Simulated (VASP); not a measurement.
A run of VASP 6.6.1:

File INCAR:

```
SYSTEM = Al2O3
ALGO = Normal
EDIFF = 1E-6
ENCUT = 600
GGA = PE
GGA_COMPAT = .False.
ISIF = 2
ISMEAR = -1
KPAR = 4
LASPH = .True.
LCHARG = .True.
LREAL = .False.
LVHAR = .True.
LWAVE = .False.
NBANDS = 35
NELM = 120
PREC = Accurate
SIGMA = 0.06122561905347299
```

KPOINTS

```
k-points
0
Gamma
  24 24 24
  0 0 0
```

Contents of POSCAR:

```
Al2O3
1.0
    4.6178974122      0.0000000000      0.0000000000
    0.0000000000      4.6178974122      0.0000000000
    0.0000000000      0.0000000000      4.6178974122
Al O
4 6
Direct
    0.2500000000      0.2500000000      0.2500000000
    0.7500000000      0.7500000000      0.2500000000
    0.7500000000      0.2500000000      0.7500000000
    0.2500000000      0.7500000000      0.7500000000
    0.5000000000      0.0000000000      0.0000000000
    0.0000000000      0.5000000000      0.0000000000
    0.0000000000      0.0000000000      0.5000000000
    0.5000000000      0.5000000000      0.0000000000
    0.5000000000      0.0000000000      0.5000000000
    0.0000000000      0.5000000000      0.5000000000
```

Potentials or basis: VASP PAW PBE potentials, release 64 (Al, O).

Launch:

```sh
$ cat potpaw_PBE.64/Al/POTCAR potpaw_PBE.64/O/POTCAR > POTCAR
$ mpirun -np 4 vasp_std > vasp.out
```

Hardware: 4 MPI ranks on Oxide Virtual Turin-like Processor, on a shared host.

Problem. How long does it take, and how much memory?

Solution. It took 7.5 min on 4 MPI ranks on Oxide Virtual Turin-like Processor, with other jobs on the host, peak memory 1.2 GiB a rank. Counts: scf iterations 13, k points 455.
